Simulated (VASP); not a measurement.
Set up this calculation in VASP 6.6.1, as the native input.

```
Task                   : relaxation of cell and atoms
Functional             : PBE
Potentials or basis    : VASP PAW PBE potentials, release 64 (P, N)
Cutoff                 : 600 eV
k mesh                 : 10 × 10 × 14
Occupations            : gaussian, width 0.01 eV
Spin                   : no spin polarisation
Dipole correction      : no
Further INCAR settings : ALGO = Normal; EDIFF = 1e-06; IBRION = 2; EDIFFG = -0.01; NSW = 100; ISIF = 3
```

The structure of PN lies in POSCAR:

```
PN
1.0
    1.8129182463     -6.9084763135      0.0000000000
    1.8129182463      6.9084763135      0.0000000000
    0.0000000000      0.0000000000      2.7316350353
P N
2 2
Direct
    0.1995932268      0.8004067732      0.0000000000
    0.8004067732      0.1995932268      0.0000000000
    0.1369115001      0.8630884999      0.5000000000
    0.8630884999      0.1369115001      0.5000000000
```

The cell was generated, and may not be a known phase.

One way to write it, as run:

INCAR

```
PREC     = Accurate       # precision mode
ENCUT    = 600            # plane-wave cutoff, eV
EDIFF    = 1E-6           # SCF threshold, eV
ISMEAR   = 0              # smearing method
SIGMA    = 0.01           # smearing width, eV
LREAL    = F              # projectors in reciprocal space
LASPH    = T              # aspherical terms in the spheres
NELM     = 100            # most SCF steps
ALGO     = Normal         # electronic algorithm
ISIF     = 3              # what is computed and relaxed
LWAVE    = F              # write WAVECAR
LCHARG   = F              # write CHGCAR
GGA      = PE             # functional
IBRION   = 2              # ionic algorithm
NSW      = 100            # ionic steps
EDIFFG   = -0.01          # ionic threshold
```

KPOINTS

```
regular mesh
0
Gamma
  10 10 14
```

Potentials or basis: VASP PAW PBE potentials, release 64 (P, N).

Command:

```sh
$ cat potpaw_PBE.64/P/POTCAR potpaw_PBE.64/N/POTCAR > POTCAR
$ mpirun -np 1 vasp_std > vasp.out
```

It gave:

The relaxed volume is 17.04 Å³/atom, the relaxed cell is a = 7.144 Å, b = 7.144 Å, c = 2.731 Å, α = 90.00°, β = 90.00°, γ = 150.73° and the space group after relaxing (to 0.1 Å) is Cmmm (No. 65). The energy gained by relaxing is 0.3 meV/atom. The ionic steps are 7, the pressure after relaxing is 0.0 GPa and the largest force after relaxing is 0.006 eV/Å. The band gap on the k mesh is 0.25 eV (least direct gap 0.27 eV).

Caveat: semilocal functionals underestimate gaps, and a narrow one can read as zero.

Wall time 7.9 min on 1 thread of Intel(R) Xeon(R) 6975P-C (Granite Rapids), on a shared host, peak memory 0.48 GiB.
